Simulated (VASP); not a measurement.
Set up this calculation in VASP 6.6.1, as the native input.

```yaml
Task: relaxation of shape and atoms at fixed volume
Functional: PBE
Potentials_or_basis: VASP PAW PBE potentials, release 64 (Mo_sv, S)
Cutoff: 600 eV
k_mesh: 10 × 10 × 6
Occupations: gaussian, width 0.05 eV
Spin: collinear spin
Starting_moments: "[0.05, 0.05, 0.0, 0.0] μB"
Dipole_correction: no
Further_INCAR_settings: ALGO = Normal; EDIFF = 1e-06; IBRION = 2; EDIFFG = -0.01; NSW = 60; ISIF = 4
```

The structure of MoS lies in POSCAR:

```
MoS
1.0
    3.7665682712      0.0000000000      0.0000000000
   -1.8832841356      3.2619438079      0.0000000000
    0.0000000000      0.0000000000      5.2451427846
Mo S
2 2
Direct
    0.0000000000      0.0000000000      0.0000000000
    0.0000000000      0.0000000000      0.5000000000
    0.3333333333      0.6666666667      0.2500000000
    0.6666666667      0.3333333333      0.7500000000
```

The input as run:

INCAR

```
PREC = Accurate
ENCUT = 600
EDIFF = 1E-6
ISMEAR = 0
SIGMA = 0.05
LREAL = F
LASPH = T
NELM = 150
ALGO = Normal
ISIF = 4
LWAVE = F
LCHARG = F
ISPIN = 2
MAGMOM = 0.05 0.05 0 0
LORBIT = 11
LMAXMIX = 4
GGA = PE
IBRION = 2
NSW = 60
EDIFFG = -0.01
```

KPOINTS

```
regular mesh
0
Gamma
  10 10 6
```

Potentials or basis: VASP PAW PBE potentials, release 64 (Mo_sv, S).

Launch:

```sh
$ cat potpaw_PBE.64/Mo_sv/POTCAR potpaw_PBE.64/S/POTCAR > POTCAR
$ mpirun -np 1 vasp_std > vasp.out
```

Results of the run:

```json
{
 "Energy gained by relaxing": "0.2 meV/atom",
 "Ionic steps": "3",
 "Pressure after relaxing": "-3.1 GPa",
 "Band gap on the k mesh": "zero (filled and empty bands overlap)",
 "Net moment": "0.00 μB per cell",
 "Valence electrons inside the program's atomic spheres": "Mo 12.46; S 3.69"
}
```

Wall time 5.1 min on 1 thread of Oxide Virtual Turin-like Processor, with other jobs on the host, peak memory 0.28 GiB.
